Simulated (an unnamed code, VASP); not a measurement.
**Ga4AsP3: VASP beside the unnamed code**

```xyz
8
Lattice="3.9347 0.0000 0.0000 0.0000 3.9347 0.0000 0.0000 0.0000 11.1296" Properties=species:S:1:pos:R:3 pbc="T T T"
Ga    1.9673    0.0000    9.6601
Ga    0.0000    1.9673    6.9289
Ga    1.9673    0.0000    4.2007
Ga    0.0000    1.9673    1.4695
P     0.0000    0.0000    5.5648
P     1.9673    1.9673    2.8342
P     1.9673    1.9673    8.2954
As    0.0000    0.0000    0.0000
```

Alike in both runs: task single point; functional PBEsol; k mesh 8 × 8 × 4; occupations gaussian, width 0.02 eV; no spin polarisation.

|  | VASP | unnamed code |
| --- | --- | --- |
| version | VASP 6.6.1 | unnamed code |
| potentials or method | VASP PAW PBE potentials, release 64 (Ga_d, P, As) | scalar-relativistic, plane waves, PAW |
| plane-wave cutoff (eV) | 500 | 420 |
| valence electrons in the cell | 72 | 82 |

The unnamed code gave:

| Item | Value |
| --- | --- |
| gap on the k mesh at the Fermi level (eV) | 1.09 |
| pressure (GPa) | -2.9 |
| rms of the force components (eV/Å) | 0.007 |

Q: Which values does VASP return?

A: gap on the k mesh at the Fermi level (eV): 1.10; pressure (GPa): -3.0; rms of the force components (eV/Å): 0.003.

VASP's potentials were made for PBE, not for PBEsol. Atom by atom the forces differ by 0.004 eV/Å (rms over components). VASP's potentials hold 72 valence electrons a cell and the unnamed code's 82, so a difference there can come from the potentials and not from the codes.

How long it took:

- unnamed code: 32 s of wall time on 1 thread of an Intel Xeon at 2.7 GHz, started by `dft run input.yaml --threads 1 --pin off --max-ram 2560MiB --backend cpu --events-out ev --progress --plain --runs-dir out`.

Each time is that of a single run on a host shared with other jobs, which can slow it. A run may also have computed things that aren't shown. The unnamed code was a development build.
